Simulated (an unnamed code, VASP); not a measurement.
Given: the input of a run of VASP 6.6.1 on GaP.

The input INCAR:

```
SYSTEM = GaP
PREC     = Accurate       ! precision mode
ENCUT    = 520            ! plane-wave cutoff, eV
EDIFF    = 1E-6           ! SCF threshold, eV
ISMEAR   = -1             ! smearing method
SIGMA    = 0.05           ! smearing width, eV
LREAL    = .False.        ! projectors in reciprocal space
LASPH    = .True.         ! aspherical terms in the spheres
NELM     = 60             ! most SCF steps
ALGO     = Normal         ! electronic algorithm
ISIF     = 2              ! what is computed and relaxed
LWAVE    = .False.        ! write WAVECAR
LCHARG   = .False.        ! write CHGCAR
GGA      = CA             ! functional
NBANDS   = 26             ! bands
```

File KPOINTS:

```
regular mesh
0
Gamma
  8 8 8
  0 0 0
```

POSCAR

```
GaP
1.0
    1.9685840968      1.1365625582      6.5154357273
   -1.9685840968      1.1365625582      6.5154357273
    0.0000000000     -2.2731251164      6.5154357273
Ga P
2 2
Direct
    0.5646280000      0.5646280000      0.5646280000
    0.4353720000      0.4353720000      0.4353720000
    0.9426110000      0.9426110000      0.9426110000
    0.0573890000      0.0573890000      0.0573890000
```

Potentials or basis: VASP PAW LDA potentials, release 64 (Ga_d, P).

Run with:

```sh
$ cat potpaw_LDA.64/Ga_d/POTCAR potpaw_LDA.64/P/POTCAR > POTCAR
$ mpirun -np 1 vasp_std > vasp.out
```

Problem. Translate it to the unnamed code. Potentials there: all-electron LAPW, scalar-relativistic.

Solution. As run (the cutoff follows the program's own potentials):

The input input.yaml:

```yaml
crystal:
  lattice:
    - [1.9685840968, 1.1365625582, 6.5154357273]
    - [-1.9685840968, 1.1365625582, 6.5154357273]
    - [0.0, -2.2731251164, 6.5154357273]
  atoms:
    - { symbol: Ga, position: [0.564628, 0.564628, 0.564628] }
    - { symbol: Ga, position: [0.435372, 0.435372, 0.435372] }
    - { symbol: P, position: [0.942611, 0.942611, 0.942611] }
    - { symbol: P, position: [0.057389, 0.057389, 0.057389] }
kpoints:
  mp_grid: { grid: [8, 8, 8] }
scf:
  occupations: { method: fermi_dirac, width: 0.05 }
hamiltonian:
  xc: lda
  pseudopotentials: { kind: all_electron, lapw: { basis_error: 0.002 } }
output:
  forces: true
  stress: true
  eigenvalues: true
```

Potentials or basis: all-electron LAPW, scalar-relativistic.

Command:

```console
$ dft run input.yaml --threads 2 --pin off --max-ram 6144MiB --backend cpu --events-out ev --progress --plain --runs-dir out
```

Both were run:

|  | VASP | unnamed code | unnamed code less VASP |
| --- | --- | --- | --- |
| gap on the k mesh at the Fermi level (eV) | 0.69 | 0.68 | -0.011 |
| least direct gap on the mesh (eV) | 0.86 | 0.85 | -0.013 |
| pressure (GPa) | -6.9 | -6.9 | -0.02 |
| traceless stress, the component that is largest in VASP (GPa) | -0.20 | -0.16 | +0.036 |
| rms of the force components (eV/Å) | 0.002 | 0.011 | +0.0090 |

LDA's correlation is that of Perdew and Zunger in VASP and of Perdew and Wang (1992) in the unnamed code. Atom by atom the forces differ by 0.013 eV/Å (rms over components). The unnamed code ran all-electron here, and VASP with PAW potentials.

How long it took:

- unnamed code: 26 s of wall time on 2 threads of an AMD EPYC 7R43 (Zen 3), started by `dft run input.yaml --threads 2 --pin off --max-ram 6144MiB --backend cpu --events-out ev --progress --plain --runs-dir out`.

Each run was timed once on a shared host, so it is rough. A run may also have computed things that aren't shown. The unnamed code was a development build.
